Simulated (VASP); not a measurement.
# Pb (P6/mmm) in VASP: single point with revPBE

Aim: the single point of Pb with revPBE.

All numbers are computed with VASP 6.6.1; they aren't measurements. Logs are shortened: lines on timing, memory, paths and dates and some standing lists are left out, and cuts for length are marked.

### 1 The cell of the first run

The structure is hexagonal, space group P6/mmm (No. 191). The conventional cell has a = 5.753 Å, b = 5.753 Å, c = 3.472 Å, α = 90.00°, β = 90.00°, γ = 120.00°. Pb (site symmetry 6/mmm) has 14 Pb at 3.47 to 3.75 Å within 4.6 Å. Pb (site symmetry -6m2) has 11 Pb at 3.32 to 3.75 Å within 4.4 Å.

This isn't the form of Pb at room conditions, which is fcc.

### 2 Single point, revPBE

INCAR reads:

```
  PREC = Accurate
  ENCUT = 520
  EDIFF = 1E-7
  ISMEAR = -1
  SIGMA = 0.1
  LREAL = F
  LASPH = T
  NELM = 60
  ALGO = Normal
  ISIF = 2
  LWAVE = F
  LCHARG = F
  GGA = RE
  NBANDS = 28
```

KPOINTS reads:

```
regular mesh
0
Gamma
  9 9 12
```

POSCAR reads:

```
Pb
1.0
    5.7525307921      0.0000000000      0.0000000000
   -2.8762653961      4.9818378020      0.0000000000
    0.0000000000      0.0000000000      3.4723256094
Pb
3
Direct
    0.0000000000      0.0000000000      0.0000000000
    0.3333333333      0.6666666667      0.5000000000
    0.6666666667      0.3333333333      0.5000000000
```

Potentials or basis: VASP PAW PBE potentials, release 64 (Pb_d).

Launch:

```bash
cat potpaw_PBE.64/Pb_d/POTCAR > POTCAR
mpirun -np 1 vasp_std > vasp.out
```

OUTCAR:

```text
PREC = Accurate
   ENCUT = 520
   EDIFF = 1E-7
   ISMEAR = -1
   LREAL = F
   LASPH = T
   NELM = 60
   ISIF = 2
   GGA = RE

 ion  position               nearest neighbor table
   1  0.000  0.000  0.000-   2 3.75   3 3.75   2 3.75   3 3.75   3 3.75   3 3.75   2 3.75   2 3.75
                             3 3.75   3 3.75   2 3.75   2 3.75
   2  0.333  0.667  0.500-   3 3.32   3 3.32   3 3.32   1 3.75   1 3.75   1 3.75   1 3.75   1 3.75
                             1 3.75
   3  0.667  0.333  0.500-   2 3.32   2 3.32   2 3.32   1 3.75   1 3.75   1 3.75   1 3.75   1 3.75
                             1 3.75

  LATTYP: Found a hexagonal cell.
 ALAT       =     5.7525307921
 C/A-ratio  =     0.6036170400

  Lattice vectors:

 A1 = (   5.7525307921,   0.0000000000,   0.0000000000)
 A2 = (  -2.8762653961,   4.9818378020,   0.0000000000)
 A3 = (   0.0000000000,   0.0000000000,   3.4723256094)

Analysis of symmetry for initial positions (statically):
=====================================================================
 Subroutine PRICEL returns:
 Original cell was already a primitive cell.

 Routine SETGRP: Setting up the symmetry group for a
 hexagonal supercell.

 Subroutine GETGRP returns: Found 24 space group operations
 (whereof 24 operations were pure point group operations)
 out of a pool of 24 trial point group operations.

The static configuration has the point symmetry D_6h.

Analysis of symmetry for dynamics (positions and initial velocities):
=====================================================================
 Subroutine PRICEL returns:
 Original cell was already a primitive cell.

 Routine SETGRP: Setting up the symmetry group for a
 hexagonal supercell.

 Subroutine GETGRP returns: Found 24 space group operations
 (whereof 24 operations were pure point group operations)
 out of a pool of 24 trial point group operations.

The dynamic configuration has the point symmetry D_6h.

 Subroutine INISYM returns: Found 24 space group operations
 (whereof 24 operations are pure point group operations),
 and found     1 'primitive' translations

----------------------------------------------------------------------------------------

                                     Primitive cell

  volume of cell :      99.5105

  direct lattice vectors                    reciprocal lattice vectors
     5.752530792  0.000000000  0.000000000     0.173836531  0.100364568  0.000000000
    -2.876265396  4.981837802  0.000000000     0.000000000  0.200729136  0.000000000
     0.000000000  0.000000000  3.472325609     0.000000000  0.000000000  0.287991425

  length of vectors
     5.752530792  5.752530792  3.472325609     0.200729136  0.200729136  0.287991425

  position of ions in fractional coordinates (direct lattice)
     0.000000000  0.000000000  0.000000000
     0.333333333  0.666666667  0.500000000
     0.666666667  0.333333333  0.500000000

  ion indices of the primitive-cell ions
   primitive index   ion index
                 1           1
                 2           2
                 3           3

----------------------------------------------------------------------------------------

 KPOINTS: regular mesh

Automatic generation of k-mesh.
 Grid dimensions read from file:
 generate k-points for:    9    9   12

 Generating k-lattice:

  Cartesian coordinates                     Fractional coordinates (reciprocal lattice)
     0.019315170  0.011151619  0.000000000     0.111111111  0.000000000  0.000000000
     0.000000000  0.022303237  0.000000000     0.000000000  0.111111111  0.000000000
     0.000000000  0.000000000  0.023999285     0.000000000  0.000000000  0.083333333

  Length of vectors
     0.022303237  0.022303237  0.023999285

  Shift w.r.t. Gamma in fractional coordinates (k-lattice)
     0.000000000  0.000000000  0.000000000

 Subroutine IBZKPT returns following result:
 ===========================================

 Found     84 irreducible k-points:

 Following reciprocal coordinates:
            Coordinates               Weight
  0.000000  0.000000  0.000000      1.000000
  0.111111  0.000000  0.000000      6.000000
  0.222222 -0.000000  0.000000      6.000000
  0.333333 -0.000000  0.000000      6.000000
  0.444444 -0.000000  0.000000      6.000000
  0.111111  0.111111  0.000000      6.000000
[... 16 lines left out ...]
  0.333333  0.222222  0.083333     24.000000
  0.333333  0.333333  0.083333      4.000000
 [... further k-points ...]
   k-points           NKPTS =     84   k-points in BZ     NKDIM =     84   number of bands    NBANDS=     28
   number of dos      NEDOS =    301   number of ions     NIONS =      3
   total plane-waves  NPLWV =  64512
   dimension x,y,z NGX =    48 NGY =   48 NGZ =   28
   dimension x,y,z NGXF=    96 NGYF=   96 NGZF=   56
   ions per type =               3
   NGX,Y,Z   is equivalent  to a cutoff of  13.87, 13.87, 13.41 a.u.
   NGXF,Y,Z  is equivalent  to a cutoff of  27.74, 27.74, 26.81 a.u.
 SYSTEM =  unknown system
   PREC   = accura    normal or accurate (medium, high low for compatibility)
   ISTART =      0    job   : 0-new  1-cont  2-samecut
   ICHARG =      2    charge: 1-file 2-atom 10-const
   ISPIN  =      1    spin polarized calculation?
   LNONCOLLINEAR =      F non collinear calculations
   LSORBIT =      F    spin-orbit coupling
   LASPH  =      T    aspherical Exc in radial PAW
   ENCUT  =  520.0 eV  38.22 Ry    6.18 a.u.  10.70 10.70  6.46*2*pi/ulx,y,z
   NELM   =     60;   NELMIN=  2; NELMDL= -5     # of ELM steps
   EDIFF  = 0.1E-06   stopping-criterion for ELM
   LREAL  =      F    real-space projection
   EDIFFG = 0.1E-05   stopping-criterion for IOM
   NSW    =      0    number of steps for IOM
   IBRION =     -1    ionic relax: 0-MD 1-quasi-New 2-CG
   NFREE  =      0    steps in history (QN), initial steepest desc. (CG)
   ISIF   =      2    stress and relaxation
   ISYM   =      2    0-nonsym 1-usesym 2-fastsym
   POTIM  = 0.5000    time-step for ionic-motion
   TEBEG  =    0.0;   TEEND  =   0.0 temperature during run
   PSTRESS=    0.0 pullay stress
   NELECT =      42.0000    total number of electrons
   NUPDOWN=      -1.0000    fix difference up-down
   EMIN   =  10.00;   EMAX   =-10.00  energy-range for DOS
   EFERMI =   0.00;   METHOD = LEGACY
   ISMEAR =    -1;   SIGMA  =   0.10  broadening in eV -4-tet -1-fermi 0-gaus
   EFERMI_NEDOS =   21; number of points for ismear=-14 and -15
   IALGO  =     38    algorithm
   IMIX   =      4    mixing-type and parameters
     AMIX     =   0.40;   BMIX     =  1.00
     AMIX_MAG =   1.60;   BMIX_MAG =  1.00
  volume/ion in A,a.u.               =      33.17       223.84
  Fermi-wavevector in a.u.,A,eV,Ry     =   1.228009  2.320601 20.517674  1.508006
  Thomas-Fermi vector in A             =   2.362951
   LORBIT       =      0    0 simple, 1 ext, 2 COOP (PROOUT), +10 PAW based schemes
   GGA     = RE    functional components
   LHFCALC =     F    Hartree Fock is set to
   AEXX    =    0.0000 exact exchange contribution
   IVDW    =     0    specifies the selected vdW correction
   LEPSILON=     F    determine dielectric tensor
   LRPA    =     F    only Hartree local field effects (RPA)
 non-spin polarized calculation
  energy-cutoff  :      520.00
  volume of cell :       99.51
 maximum number of plane-waves:      2715
 NGX is ok and might be reduce to    48

 number of electron      42.0000004 magnetization

 Free energy of the ion-electron system (eV)
  ---------------------------------------------------
  ext. energy  EPLUGINS =         0.00000000
  ---------------------------------------------------
  free energy    TOTEN  =        -9.60335051 eV

  energy without entropy =       -9.53869971  energy(sigma->0) =       -9.57102511

 E-fermi :   6.3918     XC(G=0):  -9.6819

 val. band max:        6.3895598924   @ k =   0.4444   0.1111   0.1667
 cond. band min:       6.4140372539   @ k =   0.1111   0.0000   0.2500
 fundamental gap:      0.0244773615
 Fermi energy:         6.3917582840

 k-point     1 :       0.0000    0.0000    0.0000
  band No.  band energies     occupation
      1     -10.8787      2.00000
      2     -10.7450      2.00000
      3     -10.7450      2.00000
      4     -10.7354      2.00000
      5     -10.6881      2.00000
      6     -10.6881      2.00000
[... 20 lines left out ...]
     27      13.4254      0.00000
     28      13.5453      0.00000

 k-point     2 :       0.1111    0.0000    0.0000
  band No.  band energies     occupation
      1     -10.8774      2.00000
      2     -10.7463      2.00000
      3     -10.7461      2.00000
      4     -10.7345      2.00000
      5     -10.6893      2.00000
      6     -10.6881      2.00000
[... 20 lines left out ...]
     27      13.2617      0.00000
     28      13.3883      0.00000

 k-point     3 :       0.2222   -0.0000    0.0000
  band No.  band energies     occupation
      1     -10.8743      2.00000
      2     -10.7536      2.00000
      3     -10.7495      2.00000
      4     -10.7296      2.00000
      5     -10.6923      2.00000
      6     -10.6871      2.00000
[... 20 lines left out ...]
     27      13.0864      0.00000
     28      13.2731      0.00000

 k-point     4 :       0.3333   -0.0000    0.0000
  band No.  band energies     occupation
      1     -10.8709      2.00000
      2     -10.7672      2.00000
      3     -10.7529      2.00000
      4     -10.7223      2.00000
      5     -10.6957      2.00000
      6     -10.6845      2.00000
[... 578 lines left out ...]
     27      11.8462      0.00000
     28      14.7767      0.00000

 k-point    23 :       0.3333    0.2222    0.0833
  band No.  band energies     occupation
      1     -10.8506      2.00000
      2     -10.7706      2.00000
      3     -10.7645      2.00000
      4     -10.7088      2.00000
      5     -10.6992      2.00000
      6     -10.6908      2.00000
[... 20 lines left out ...]
     27      11.2742      0.00000
     28      14.3226      0.00000

 k-point    24 :       0.3333    0.3333    0.0833
  band No.  band energies     occupation
      1     -10.8503      2.00000
      2     -10.7690      2.00000
      3     -10.7690      2.00000
      4     -10.7077      2.00000
      5     -10.6964      2.00000
      6     -10.6964      2.00000
[... 20 lines left out ...]
     27      11.1071      0.00000
     28      14.2013      0.00000

 [... further k-points ...]

------------------------ aborting loop because EDIFF is reached ----------------------------------------

  FORCE on cell =-STRESS in cart. coord.  units (eV):
  Direction    XX          YY          ZZ          XY          YZ          ZX
  --------------------------------------------------------------------------------------
  -------------------------------------------------------------------------------------
  Total       -0.1027902     -0.1027902     -0.0492537      0.0000000     -0.0000000      0.0000000
  in kB       -1.6549828     -1.6549828     -0.7930137      0.0000000     -0.0000000      0.0000000
  external PRESSURE =      -1.3676598 kB  Pullay stress =       0.0000000 kB

 VOLUME and BASIS-vectors are now :
 -----------------------------------------------------------------------------
  energy-cutoff  :      520.00
  volume of cell :       99.51
      direct lattice vectors                 reciprocal lattice vectors
     5.752530792  0.000000000  0.000000000     0.173836531  0.100364568  0.000000000
    -2.876265396  4.981837802  0.000000000     0.000000000  0.200729136  0.000000000
     0.000000000  0.000000000  3.472325609     0.000000000  0.000000000  0.287991425

 POSITION                                       TOTAL-FORCE (eV/Angst)
 -----------------------------------------------------------------------------------
      0.00000      0.00000      0.00000         0.000000      0.000000      0.000000
     -0.00000      3.32123      1.73616        -0.000000      0.000000      0.000000
      2.87627      1.66061      1.73616         0.000000      0.000000      0.000000
 -----------------------------------------------------------------------------------
    total drift:                               -0.000000      0.000000     -0.000000

  FREE ENERGIE OF THE ION-ELECTRON SYSTEM (eV)
  ---------------------------------------------------
  free  energy   TOTEN  =        -9.6033505068 eV

  energy  without entropy=       -9.5386997053  energy(sigma->0) =       -9.57102511
```

Wall time 2.5 min (1 thread of Intel Xeon Platinum 8488C (Sapphire Rapids), shared host); peak memory 0.34 GiB.

What came out:

```
Free energy            : -9.6034 eV
Pressure               : -0.1 GPa
Band gap on the k mesh : zero (bands 21 and 22 overlap by 3.41 eV)
```

Caveat: the PAW data sets were made with another functional, which shifts forces and pressure a little; spin-orbit coupling is left out, which moves the levels of the heavy elements.

The gap in the log of VASP goes by the Fermi energy; the results here count the filled bands.